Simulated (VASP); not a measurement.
# ZnO in VASP: single point with PBE+D3(BJ)

Aim: the single point of ZnO with PBE+D3(BJ).

Program: VASP 6.6.1. These are calculated values, not measurements. Logs are shortened: lines on timing, memory, paths and dates and some standing lists are left out, and cuts for length are marked.

## (1) The cell of the first run

The cell holds a slab with vacuum, 2 atoms: a = 3.272 Å, b = 3.272 Å, c = 15.500 Å, α = 90.00°, β = 90.00°, γ = 120.00°.

## (2) Single point, PBE+D3(BJ)

INCAR reads:

```
PREC = Accurate ; ENCUT = 520
EDIFF = 1E-6 ; ISMEAR = 0
SIGMA = 0.05 ; LREAL = F
LASPH = T ; NELM = 120
ALGO = Normal ; ISIF = 2
LWAVE = F ; LCHARG = F
LDIPOL = T ; IDIPOL = 3
DIPOL = 0.5 0.5 0.258 ; GGA = PE
IVDW = 12 ; NBANDS = 16
GGA_COMPAT = F ; NELMDL = -8
```

KPOINTS reads:

```
Automatic mesh
0
Gamma
  9 9 1
```

POSCAR reads:

```
ZnO
1.0
    3.2718507611      0.0000000000      0.0000000000
   -1.6359253806      2.8335058765      0.0000000000
    0.0000000000      0.0000000000     15.5000000000
Zn O
1 1
Direct
    0.3333333333      0.6666666667      0.2580645161
    0.6666666667      0.3333333333      0.2580645161
```

Potentials or basis: VASP PAW PBE potentials, release 64 (Zn, O).

On the command line:

```
> cat potpaw_PBE.64/Zn/POTCAR potpaw_PBE.64/O/POTCAR > POTCAR
> mpirun -np 1 vasp_std > vasp.out
```

OUTCAR:

```text
PREC = Accurate
   ENCUT = 520
   EDIFF = 1E-6
   ISMEAR = 0
   LREAL = F
   LASPH = T
   NELM = 120
   ISIF = 2
   GGA = PE
   IVDW = 12
   NELMDL = -8
 IVDW          = 12

 ion  position               nearest neighbor table
   1  0.333  0.667  0.258-   2 1.89   2 1.89   2 1.89
   2  0.667  0.333  0.258-   1 1.89   1 1.89   1 1.89

  LATTYP: Found a hexagonal cell.
 ALAT       =     3.2718507611
 C/A-ratio  =     4.7373798904

  Lattice vectors:

 A1 = (   3.2718507611,   0.0000000000,   0.0000000000)
 A2 = (  -1.6359253806,   2.8335058765,   0.0000000000)
 A3 = (   0.0000000000,   0.0000000000,  15.5000000000)

Analysis of symmetry for initial positions (statically):
=====================================================================
 Subroutine PRICEL returns:
 Original cell was already a primitive cell.

 Routine SETGRP: Setting up the symmetry group for a
 hexagonal supercell.

 Subroutine GETGRP returns: Found 12 space group operations
 (whereof  6 operations were pure point group operations)
 out of a pool of 24 trial point group operations.

The static configuration has the point symmetry C_3v.
 The point group associated with its full space group is D_3h.

Analysis of symmetry for dynamics (positions and initial velocities):
=====================================================================
 Subroutine PRICEL returns:
 Original cell was already a primitive cell.

 Routine SETGRP: Setting up the symmetry group for a
 hexagonal supercell.

 Subroutine GETGRP returns: Found 12 space group operations
 (whereof  6 operations were pure point group operations)
 out of a pool of 24 trial point group operations.

The dynamic configuration has the point symmetry C_3v.
 The point group associated with its full space group is D_3h.

 Subroutine INISYM returns: Found 12 space group operations
 (whereof  6 operations are pure point group operations),
 and found     1 'primitive' translations

----------------------------------------------------------------------------------------

                                     Primitive cell

  volume of cell :     143.6975

  direct lattice vectors                    reciprocal lattice vectors
     3.271850761  0.000000000  0.000000000     0.305637412  0.176459842  0.000000000
    -1.635925381  2.833505876  0.000000000     0.000000000  0.352919685  0.000000000
     0.000000000  0.000000000 15.500000000     0.000000000  0.000000000  0.064516129

  length of vectors
     3.271850761  3.271850761 15.500000000     0.352919685  0.352919685  0.064516129

  position of ions in fractional coordinates (direct lattice)
     0.333333333  0.666666667  0.258064516
     0.666666667  0.333333333  0.258064516

  ion indices of the primitive-cell ions
   primitive index   ion index
                 1           1
                 2           2

----------------------------------------------------------------------------------------

 KPOINTS: Automatic mesh

Automatic generation of k-mesh.
 Grid dimensions read from file:
 generate k-points for:    9    9    1

 Generating k-lattice:

  Cartesian coordinates                     Fractional coordinates (reciprocal lattice)
     0.033959712  0.019606649  0.000000000     0.111111111 -0.000000000  0.000000000
     0.000000000  0.039213298  0.000000000     0.000000000  0.111111111  0.000000000
     0.000000000  0.000000000  0.064516129     0.000000000  0.000000000  1.000000000

  Length of vectors
     0.039213298  0.039213298  0.064516129

  Shift w.r.t. Gamma in fractional coordinates (k-lattice)
     0.000000000  0.000000000  0.000000000

 Subroutine IBZKPT returns following result:
 ===========================================

 Found     12 irreducible k-points:

 Following reciprocal coordinates:
            Coordinates               Weight
  0.000000  0.000000  0.000000      1.000000
  0.111111  0.000000  0.000000      6.000000
  0.222222  0.000000  0.000000      6.000000
  0.333333  0.000000  0.000000      6.000000
  0.444444  0.000000  0.000000      6.000000
  0.111111  0.111111  0.000000      6.000000
  0.222222  0.111111  0.000000     12.000000
  0.333333  0.111111  0.000000     12.000000
  0.444444  0.111111  0.000000      6.000000
  0.222222  0.222222  0.000000      6.000000
  0.333333  0.222222  0.000000     12.000000
  0.333333  0.333333  0.000000      2.000000
   k-points           NKPTS =     12   k-points in BZ     NKDIM =     12   number of bands    NBANDS=     16
   number of dos      NEDOS =    301   number of ions     NIONS =      2
   total plane-waves  NPLWV =  69120
   dimension x,y,z NGX =    24 NGY =   24 NGZ =  120
   dimension x,y,z NGXF=    48 NGYF=   48 NGZF=  240
   ions per type =               1   1
   NGX,Y,Z   is equivalent  to a cutoff of  12.19, 12.19, 12.87 a.u.
   NGXF,Y,Z  is equivalent  to a cutoff of  24.39, 24.39, 25.74 a.u.
 SYSTEM =  unknown system
   PREC   = accura    normal or accurate (medium, high low for compatibility)
   ISTART =      0    job   : 0-new  1-cont  2-samecut
   ICHARG =      2    charge: 1-file 2-atom 10-const
   ISPIN  =      1    spin polarized calculation?
   LNONCOLLINEAR =      F non collinear calculations
   LSORBIT =      F    spin-orbit coupling
   LASPH  =      T    aspherical Exc in radial PAW
   ENCUT  =  520.0 eV  38.22 Ry    6.18 a.u.   6.08  6.08 28.82*2*pi/ulx,y,z
   NELM   =    120;   NELMIN=  2; NELMDL= -8     # of ELM steps
   EDIFF  = 0.1E-05   stopping-criterion for ELM
   LREAL  =      F    real-space projection
   EDIFFG = 0.1E-04   stopping-criterion for IOM
   NSW    =      0    number of steps for IOM
   IBRION =     -1    ionic relax: 0-MD 1-quasi-New 2-CG
   NFREE  =      0    steps in history (QN), initial steepest desc. (CG)
   ISIF   =      2    stress and relaxation
   ISYM   =      2    0-nonsym 1-usesym 2-fastsym
   POTIM  = 0.5000    time-step for ionic-motion
   TEBEG  =    0.0;   TEEND  =   0.0 temperature during run
   PSTRESS=    0.0 pullay stress
   NELECT =      18.0000    total number of electrons
   NUPDOWN=      -1.0000    fix difference up-down
   EMIN   =  10.00;   EMAX   =-10.00  energy-range for DOS
   EFERMI =   0.00;   METHOD = LEGACY
   ISMEAR =     0;   SIGMA  =   0.05  broadening in eV -4-tet -1-fermi 0-gaus
   EFERMI_NEDOS =   21; number of points for ismear=-14 and -15
   IALGO  =     38    algorithm
   IMIX   =      4    mixing-type and parameters
     AMIX     =   0.40;   BMIX     =  1.00
     AMIX_MAG =   1.60;   BMIX_MAG =  1.00
  volume/ion in A,a.u.               =      71.85       484.86
  Fermi-wavevector in a.u.,A,eV,Ry     =   0.819123  1.547918  9.129004  0.670963
  Thomas-Fermi vector in A             =   1.929872
   LORBIT       =      0    0 simple, 1 ext, 2 COOP (PROOUT), +10 PAW based schemes
   GGA     = PE    functional components
   LHFCALC =     F    Hartree Fock is set to
   AEXX    =    0.0000 exact exchange contribution
   IVDW    =    12    specifies the selected vdW correction
   LEPSILON=     F    determine dielectric tensor
   LRPA    =     F    only Hartree local field effects (RPA)
 non-spin polarized calculation
 Gauss-broadening in eV      SIGMA  =   0.05
  energy-cutoff  :      520.00
  volume of cell :      143.70
 maximum number of plane-waves:      3906
   NGX = 13   NGY = 13   NGZ = 57

 dipolmoment           0.000000      0.000000      0.000055 electrons x Angstroem

 number of electron      18.0000005 magnetization

 dipolmoment           0.000000      0.000000     -0.000002 electrons x Angstroem

 Free energy of the ion-electron system (eV)
  ---------------------------------------------------
  ext. energy  EPLUGINS =         0.00000000
  ---------------------------------------------------
  free energy    TOTEN  =        -8.47805089 eV

  energy without entropy =       -8.47805089  energy(sigma->0) =       -8.47805089

 E-fermi :  -3.8647     XC(G=0):  -2.5915

 val. band max:       -4.1250290757   @ k =   0.0000   0.0000   0.0000
 cond. band min:      -2.4668453690   @ k =   0.0000   0.0000   0.0000
 fundamental gap:      1.6581837067
 Fermi energy:        -3.8646615938

 k-point     1 :       0.0000    0.0000    0.0000
  band No.  band energies     occupation
      1     -21.6613      2.00000
      2     -10.2998      2.00000
      3     -10.2998      2.00000
      4      -8.9272      2.00000
      5      -8.8882      2.00000
      6      -8.8882      2.00000
[... 8 lines left out ...]
     15       5.0367      0.00000
     16       5.0921      0.00000

 k-point     2 :       0.1111    0.0000    0.0000
  band No.  band energies     occupation
      1     -21.6059      2.00000
      2     -10.3243      2.00000
      3     -10.2163      2.00000
      4      -8.9803      2.00000
      5      -8.9104      2.00000
      6      -8.8931      2.00000
[... 8 lines left out ...]
     15       5.2353      0.00000
     16       5.2810      0.00000

 k-point     3 :       0.2222    0.0000    0.0000
  band No.  band energies     occupation
      1     -21.4631      2.00000
      2     -10.3454      2.00000
      3      -9.9835      2.00000
      4      -9.1657      2.00000
      5      -8.9054      2.00000
      6      -8.8682      2.00000
[... 8 lines left out ...]
     15       5.6653      0.00000
     16       5.9720      0.00000

 k-point     4 :       0.3333    0.0000    0.0000
  band No.  band energies     occupation
      1     -21.2957      2.00000
      2     -10.2712      2.00000
      3      -9.6660      2.00000
      4      -9.3269      2.00000
      5      -8.9195      2.00000
      6      -8.8113      2.00000
[... 8 lines left out ...]
     15       5.2430      0.00000
     16       6.2200      0.00000
[... 96 lines left out ...]
 k-point    10 :       0.2222    0.2222    0.0000
  band No.  band energies     occupation
      1     -21.2226      2.00000
      2     -10.1622      2.00000
      3      -9.4473      2.00000
      4      -9.3546      2.00000
      5      -8.9626      2.00000
      6      -8.7728      2.00000
[... 8 lines left out ...]
     15       5.3568      0.00000
     16       6.6085      0.00000

 k-point    11 :       0.3333    0.2222    0.0000
  band No.  band energies     occupation
      1     -21.1377      2.00000
      2      -9.9668      2.00000
      3      -9.3980      2.00000
      4      -9.1661      2.00000
      5      -8.9915      2.00000
      6      -8.6107      2.00000
[... 8 lines left out ...]
     15       6.4358      0.00000
     16       6.4795      0.00000

 k-point    12 :       0.3333    0.3333    0.0000
  band No.  band energies     occupation
      1     -21.1089      2.00000
      2      -9.8595      2.00000
      3      -9.3982      2.00000
      4      -9.0554      2.00000
      5      -9.0167      2.00000
      6      -8.2312      2.00000
[... 8 lines left out ...]
     15       6.7369      0.00000
     16       7.1562      0.00000

------------------------ aborting loop because EDIFF is reached ----------------------------------------

 vacuum level on the upper side and lower side of the slab       (xc-potential included)        -0.131        -0.132

 Edisp (eV)   -0.16347

 E8    (eV) :    -0.0656

  FORCE on cell =-STRESS in cart. coord.  units (eV):
  Direction    XX          YY          ZZ          XY          YZ          ZX
  --------------------------------------------------------------------------------------
  -------------------------------------------------------------------------------------
  Total       0.22782     0.22782    -0.02526    -0.00000     0.00000     0.00000
  in kB       2.54013     2.54013    -0.28169    -0.00000     0.00000     0.00000
  external pressure =        1.60 kB  Pullay stress =        0.00 kB

 VOLUME and BASIS-vectors are now :
 -----------------------------------------------------------------------------
  energy-cutoff  :      520.00
  volume of cell :      143.70
      direct lattice vectors                 reciprocal lattice vectors
     3.271850761  0.000000000  0.000000000     0.305637412  0.176459842  0.000000000
    -1.635925381  2.833505876  0.000000000     0.000000000  0.352919685  0.000000000
     0.000000000  0.000000000 15.500000000     0.000000000  0.000000000  0.064516129

 POSITION                                       TOTAL-FORCE (eV/Angst)
 -----------------------------------------------------------------------------------
     -0.00000      1.88900      4.00000        -0.000000     -0.000000      0.000000
      1.63593      0.94450      4.00000         0.000000      0.000000     -0.000000
 -----------------------------------------------------------------------------------
    total drift:                                0.000005     -0.000003     -0.000011

  FREE ENERGIE OF THE ION-ELECTRON SYSTEM (eV)
  ---------------------------------------------------
  free  energy   TOTEN  =        -8.6415161935 eV

  energy  without entropy=       -8.6415161935  energy(sigma->0) =       -8.64151619

 vacuum level on the upper side and lower side of the slab         0.957         0.957
```

It took 79 s on 1 thread of Intel Xeon 8259CL, shared host; peak memory 0.26 GiB.

Results:

```
Free energy                : -8.6415 eV
Band gap on the k mesh     : 1.66 eV, direct
Dispersion energy per atom : -0.082 eV
```
